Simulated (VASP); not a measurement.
Here is a VASP 6.6.1 calculation.

File INCAR:

```
SYSTEM = LiSb3
ALGO = Normal
EDIFF = 1E-6
ENCUT = 750
GGA = PE
GGA_COMPAT = .FALSE.
ISIF = 2
ISMEAR = -1
LASPH = .TRUE.
LCHARG = .FALSE.
LREAL = .FALSE.
LWAVE = .FALSE.
NBANDS = 17
NELM = 120
PREC = Accurate
SIGMA = 0.01
```

The input KPOINTS:

```
k-points
0
G
  4 4 4
  0 0 0
```

Contents of POSCAR:

```
LiSb3
1.0
    0.0000000000      3.7025751580      3.7025751580
    3.7025751580      0.0000000000      3.7025751580
    3.7025751580      3.7025751580      0.0000000000
Li Sb
1 3
Direct
    0.0000000000      0.0000000000      0.0000000000
    0.5000000000      0.5000000000      0.5000000000
    0.2500000000      0.2500000000      0.2500000000
    0.7500000000      0.7500000000      0.7500000000
```

Potentials or basis: VASP PAW PBE potentials, release 64 (Li_sv, Sb).

Launch:

```bash
$ cat potpaw_PBE.64/Li_sv/POTCAR potpaw_PBE.64/Sb/POTCAR > POTCAR
$ mpirun -np 1 vasp_std > vasp.out
```

Question: What does it give for the pressure?

Answer: 0.5 GPa.

Question: What does it give for the band gap on the k mesh?

Answer: Zero (bands 9 and 10 overlap by 3.59 eV).

Caveat: the k points lie up to 0.37 Å⁻¹ apart, too coarse for converged energies and pressures of a metal; spin-orbit coupling is left out, which moves the levels of the heavy elements.

Run time: the PBE single point behind this (4 atoms in its input) needed 16 s on one MPI rank of Intel Xeon 8481C. The host was shared, so the time is rough.
